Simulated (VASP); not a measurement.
# Cu (Im-3m) in VASP: further runs, part 2 of 2

VASP 6.6.1.

### Step 4. Relaxation of cell and atoms, PBEsol

Input file INCAR:

```
PREC = Accurate
ENCUT = 600
EDIFF = 1E-7
ISMEAR = 0
SIGMA = 0.1
LREAL = False
LASPH = True
NELM = 120
ALGO = Normal
ISIF = 3
LWAVE = False
LCHARG = False
GGA = PS
IBRION = 2
NSW = 80
EDIFFG = -0.05
GGA_COMPAT = False
NELMIN = 4
```

Input file KPOINTS:

```
Automatic mesh
0
Gamma
  8 8 8
```

Input file POSCAR:

```
Cu
1.0
   -1.5887724451      1.5887724451      1.5887724451
    1.5887724451     -1.5887724451      1.5887724451
    1.5887724451      1.5887724451     -1.5887724451
Cu
1
Direct
    0.0000000000      0.0000000000      0.0000000000
```

Potentials or basis: VASP PAW PBE potentials, release 64 (Cu).

Launch:

```console
$ cat potpaw_PBE.64/Cu/POTCAR > POTCAR
$ mpirun -np 1 vasp_std > vasp.out
```

OUTCAR:

```text
PREC = Accurate
   ENCUT = 600
   EDIFF = 1E-7
   ISMEAR = 0
   LREAL = False
   LASPH = True
   NELM = 120
   ISIF = 3
   GGA = PS
   IBRION = 2
   NSW = 80
   EDIFFG = -0.05
   NELMIN = 4

 ion  position               nearest neighbor table
   1  0.000  0.000  0.000-

  LATTYP: Found a body centered cubic cell.
 ALAT       =     3.1775448902

  Lattice vectors:

 A1 = (  -1.5887724451,   1.5887724451,   1.5887724451)
 A2 = (   1.5887724451,  -1.5887724451,   1.5887724451)
 A3 = (   1.5887724451,   1.5887724451,  -1.5887724451)

Analysis of symmetry for initial positions (statically):
=====================================================================
 Subroutine PRICEL returns:
 Original cell was already a primitive cell.

 Routine SETGRP: Setting up the symmetry group for a
 body centered cubic supercell.

 Subroutine GETGRP returns: Found 48 space group operations
 (whereof 48 operations were pure point group operations)
 out of a pool of 48 trial point group operations.

The static configuration has the point symmetry O_h .

Analysis of symmetry for dynamics (positions and initial velocities):
=====================================================================
 Subroutine PRICEL returns:
 Original cell was already a primitive cell.

 Routine SETGRP: Setting up the symmetry group for a
 body centered cubic supercell.

 Subroutine GETGRP returns: Found 48 space group operations
 (whereof 48 operations were pure point group operations)
 out of a pool of 48 trial point group operations.

The dynamic configuration has the point symmetry O_h .

 Subroutine INISYM returns: Found 48 space group operations
 (whereof 48 operations are pure point group operations),
 and found     1 'primitive' translations

----------------------------------------------------------------------------------------

                                     Primitive cell

  volume of cell :      16.0415
[... 92 lines left out ...]
   NFREE  =      1    steps in history (QN), initial steepest desc. (CG)
   ISIF   =      3    stress and relaxation
   ISYM   =      2    0-nonsym 1-usesym 2-fastsym
   POTIM  = 0.5000    time-step for ionic-motion
   TEBEG  =    0.0;   TEEND  =   0.0 temperature during run
   PSTRESS=    0.0 pullay stress
   NELECT =      11.0000    total number of electrons
   NUPDOWN=      -1.0000    fix difference up-down
   EMIN   =  10.00;   EMAX   =-10.00  energy-range for DOS
   EFERMI =   0.00;   METHOD = LEGACY
   ISMEAR =     0;   SIGMA  =   0.10  broadening in eV -4-tet -1-fermi 0-gaus
   EFERMI_NEDOS =   21; number of points for ismear=-14 and -15
   IALGO  =     38    algorithm
   IMIX   =      4    mixing-type and parameters
     AMIX     =   0.40;   BMIX     =  1.00
     AMIX_MAG =   1.60;   BMIX_MAG =  1.00
  volume/ion in A,a.u.               =      16.04       108.25
  Fermi-wavevector in a.u.,A,eV,Ry     =   1.443635  2.728074 28.355652  2.084082
  Thomas-Fermi vector in A             =   2.562020
   LORBIT       =      0    0 simple, 1 ext, 2 COOP (PROOUT), +10 PAW based schemes
   GGA     = PS    functional components
   LHFCALC =     F    Hartree Fock is set to
   AEXX    =    0.0000 exact exchange contribution
   IVDW    =     0    specifies the selected vdW correction
   LEPSILON=     F    determine dielectric tensor
   LRPA    =     F    only Hartree local field effects (RPA)
 conjugate gradient relaxation of ions
 non-spin polarized calculation
 Gauss-broadening in eV      SIGMA  =   0.10
  energy-cutoff  :      600.00
  volume of cell :       16.04
 maximum number of plane-waves:       555
 NGX is ok and might be reduce to    24

--------------------------------------- Ionic step        1  -------------------------------------------

 number of electron      11.0000008 magnetization

 Free energy of the ion-electron system (eV)
  ---------------------------------------------------
  ext. energy  EPLUGINS =         0.00000000
  ---------------------------------------------------
  free energy    TOTEN  =        -3.75919713 eV

  energy without entropy =       -3.75085966  energy(sigma->0) =       -3.75502839

 E-fermi :   4.2826     XC(G=0): -11.2225

 val. band max:        4.2649273402   @ k =   0.5000   0.0000   0.0000
 cond. band min:       4.3004006906   @ k =   0.3750   0.1250   0.0000
 fundamental gap:      0.0354733504
 Fermi energy:         4.2826001157

 k-point     1 :       0.0000    0.0000    0.0000
  band No.  band energies     occupation
      1      -3.1143      2.00000
      2       1.8749      2.00000
      3       1.8749      2.00000
      4       1.8749      2.00000
      5       2.5222      2.00000
      6       2.5222      2.00000
      7      26.2199      0.00000
      8      26.2199      0.00000
      9      26.2725      0.00000
[... 345 lines left out ...]
--------------------------------------- Ionic step        3  -------------------------------------------

 number of electron      10.9999998 magnetization

 Free energy of the ion-electron system (eV)
  ---------------------------------------------------
  ext. energy  EPLUGINS =         0.00000000
  ---------------------------------------------------
  free energy    TOTEN  =        -4.23726620 eV

  energy without entropy =       -4.23031356  energy(sigma->0) =       -4.23378988

 E-fermi :   7.9003     XC(G=0): -13.1181

 val. band max:        7.8772152098   @ k =   0.3750   0.1250   0.0000
 cond. band min:       8.1551987049   @ k =   0.2500   0.2500   0.0000
 fundamental gap:      0.2779834951
 Fermi energy:         7.9002983027

 k-point     1 :       0.0000    0.0000    0.0000
  band No.  band energies     occupation
      1      -1.8127      2.00000
      2       4.6117      2.00000
      3       4.6117      2.00000
      4       4.6117      2.00000
      5       5.6845      2.00000
      6       5.6845      2.00000
      7      33.2306      0.00000
      8      33.2306      0.00000
      9      33.2306      0.00000
[... 304 lines left out ...]
  FREE ENERGIE OF THE ION-ELECTRON SYSTEM (eV)
  ---------------------------------------------------
  free  energy   TOTEN  =        -4.2372662034 eV

  energy  without entropy=       -4.2303135612  energy(sigma->0) =       -4.23378988

 reached required accuracy - stopping structural energy minimisation
```

OSZICAR:

```text
N       E                     dE             d eps       ncg     rms          rms(c)
DAV:   1     0.404388706819E+02    0.40439E+02   -0.60690E+03   530   0.204E+03
DAV:   2    -0.407054375449E+01   -0.44509E+02   -0.42362E+02   530   0.205E+02
DAV:   3    -0.462804539152E+01   -0.55750E+00   -0.55495E+00   634   0.330E+01
[... 26 lines left out ...]
DAV:   3    -0.423860316663E+01    0.14073E-01   -0.10908E-01   541   0.796E+00    0.261E-01
DAV:   4    -0.423726896643E+01    0.13342E-02   -0.22405E-03   728   0.690E-01    0.226E-02
DAV:   5    -0.423726626452E+01    0.27019E-05   -0.38419E-05   603   0.143E-01    0.848E-03
DAV:   6    -0.423726615744E+01    0.10708E-06   -0.22315E-06   628   0.272E-02    0.501E-04
DAV:   7    -0.423726620342E+01   -0.45982E-07   -0.23521E-08   278   0.317E-03
   3 F= -.42372662E+01 E0= -.42337899E+01  d E =-.478069E+00
```

Run time: 8 s. Hardware: 1 thread of Intel Xeon (Emerald Rapids), shared host; peak memory 0.14 GiB.

Results:

| Item | Value |
| --- | --- |
| Free energy | -4.2373 eV |
| Relaxed volume | 11.40 Å³/atom |
| Relaxed cell | a = 2.456 Å, b = 2.456 Å, c = 2.456 Å, α = 109.47°, β = 109.47°, γ = 109.47° |
| Space group after relaxing (to 0.1 Å) | Im-3m (No. 229) |
| Energy gained by relaxing | 478.1 meV/atom |
| Ionic steps | 3 |
| Pressure after relaxing | 0.2 GPa |
| Band gap on the k mesh | zero (an odd number of electrons rules out a gap without spin polarisation) |

Step by step:
```
step  energy change (eV)  largest force (eV/Å)  pressure (GPa)  volume (Å³)
   1              0.0000                0.0000          -23.14        16.04
   2             -0.4767                0.0000            2.40        11.24
   3             -0.4781                0.0000            0.20        11.40
```

Final structure:
```
Cu
1.0
    -1.41787    1.41787    1.41787
     1.41787   -1.41787    1.41787
     1.41787    1.41787   -1.41787
Cu
1
Direct
  0.00000 0.00000 0.00000
```

Caveat: the volume moved by over 15 % at a fixed basis, so the end points are rough; the PAW data sets were made with another functional, which shifts forces and pressure a little.

### Step 5. Single point, PBEsol (Au replaced by Cu, lengths x 0.982, strained)

Input file INCAR:

```
SYSTEM = Cu
PREC = Accurate
ENCUT = 600
EDIFF = 1E-6
ISMEAR = 0
SIGMA = 0.1
LREAL = .FALSE.
LASPH = .TRUE.
NELM = 120
ALGO = Normal
ISIF = 2
LWAVE = .FALSE.
LCHARG = .FALSE.
GGA = PS
NBANDS = 12
GGA_COMPAT = .FALSE.
```

Input file KPOINTS:

```
Automatic mesh
0
G
  8 8 8
  0 0 0
```

Input file POSCAR:

```
Cu
1.0
   -1.6080146729      1.6080146729      1.6080146729
    1.6080146729     -1.6080146729      1.6080146729
    1.6080146729      1.6080146729     -1.6080146729
Cu
1
Direct
    0.0000000000      0.0000000000      0.0000000000
```

Launch:

```console
$ cat potpaw_PBE.64/Cu/POTCAR > POTCAR
$ mpirun -np 1 vasp_std > vasp.out
```

Wall time 5.8 s (1 thread of Intel Xeon 8481C, shared host); peak memory 0.14 GiB.

Results (log left out):

```yaml
Free_energy: -3.6739 eV
Pressure: -23.2 GPa
Band_gap_on_the_k_mesh: zero (an odd number of electrons rules out a gap without spin polarisation)
```

Levels at points of the mesh, in eV from the Fermi level:
```csv
k point,band 3,band 4,band 5,band 6,band 7,band 8
"(0.00, 0.00, 0.00)",-2.33,-2.33,-1.72,-1.72,21.28,21.28
"(0.50, 0.00, 0.00)",-1.76,-1.67,-1.30,0.04,2.66,13.62
"(0.50, 0.50, 0.50)",-1.40,-1.40,-1.40,6.69,6.69,6.69
```

Caveat: the cell differs from its parent crystal (Au replaced by Cu, lengths x 0.982, strained); the cell stands under tension; the PAW data sets were made with another functional, which shifts forces and pressure a little.

### Step 6. The runs side by side

```tsv
task	cell	gap on the mesh (eV)	pressure (GPa)
single point	a = 2.752 Å, angles 109.5°, 1 atom	none	-23.1
single point	a = 2.453 Å, angles 109.5°, 1 atom	none	0.9
relaxation of cell and atoms	relaxed from a = 2.752 Å, angles 109.5°, 1 atom	none	0.2
single point	a = 2.785 Å, angles 109.5°, 1 atom	none	-23.2
```

Alike in all rows: level PBEsol; potentials or basis VASP PAW PBE potentials, release 64 (Cu); no spin polarisation; k mesh 8 × 8 × 8; cutoff (eV) 600; smearing gaussian 0.1 eV.

Caveats: some runs use coarse meshes; the PAW data sets were made with another functional, which shifts forces and pressure a little; the cell stands under tension (at least some runs); the volume moved by over 15 % at a fixed basis, so the end points are rough (at least some runs).

Absolute energies hang on the potentials; compare differences alone.

The gap in the log of VASP goes by the Fermi energy; the results here count the filled bands.